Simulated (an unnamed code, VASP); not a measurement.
## Hf2ClO4 in VASP and in the unnamed code

```xyz
7
Lattice="3.5874 0.0000 0.0000 -1.7937 3.1068 0.0000 0.0000 0.0000 21.4612" Properties=species:S:1:pos:R:3 pbc="T T T"
O     0.0000    0.0000    4.0000
O     0.0000    2.0712    5.4646
O     1.7937    1.0356    6.8294
O     0.0000    0.0000    8.3612
Hf    1.7937    1.0356    4.7323
Hf    0.0000    2.0712    7.5708
Cl   -0.5979    2.0712   10.5612
```

Alike in both runs: task single point; functional PBE; dispersion D3(BJ); k mesh 9 × 9 × 1; occupations gaussian, width 0.05 eV; collinear spin.

```csv
,VASP,unnamed code
version,VASP 6.6.1,unnamed code
potentials or method,"VASP PAW PBE potentials, release 64 (O, Hf_pv, Cl)","scalar-relativistic, plane waves, PAW"
plane-wave cutoff (eV),520,420
valence electrons in the cell,51,83
```

|  | VASP | unnamed code | unnamed code less VASP |
| --- | --- | --- | --- |
| gap on the k mesh at the Fermi level (eV) | none | none | - |
| rms of the force components (eV/Å) | 0.385 | 0.396 | +0.0115 |
| net moment per atom (μB) | 0.14 | 0.14 | 0.000 |
| size of the moment on the site where the two differ most (μB) | 0.61 | 0.68 | +0.069 |

Site moments also hang on the region over which each program counts them. A gap of «none» marks a metal or a gap that the smearing closes. VASP's potentials hold 51 valence electrons a cell and the unnamed code's 83, so a difference there can come from the potentials and not from the codes. The unnamed code's warnings: stability check not made.

Neither program's run includes spin-orbit coupling.

Cost of the runs:

|  | VASP | unnamed code |
| --- | --- | --- |
| wall time | not given | 173 s |
| run on | 1 core | 1 thread |
| processor | virtual AMD Turin | Arm Neoverse V2 |
| launch command | `mpirun -np 1 vasp_std > vasp.out` | `dft run input.yaml --threads 1 --pin off --max-ram 3072MiB --backend cpu --events-out ev --progress --plain --runs-dir out` |

Each time is that of a single run on a host shared with other jobs, which can slow it. A time includes anything else that the run computed. The unnamed code was a development build.
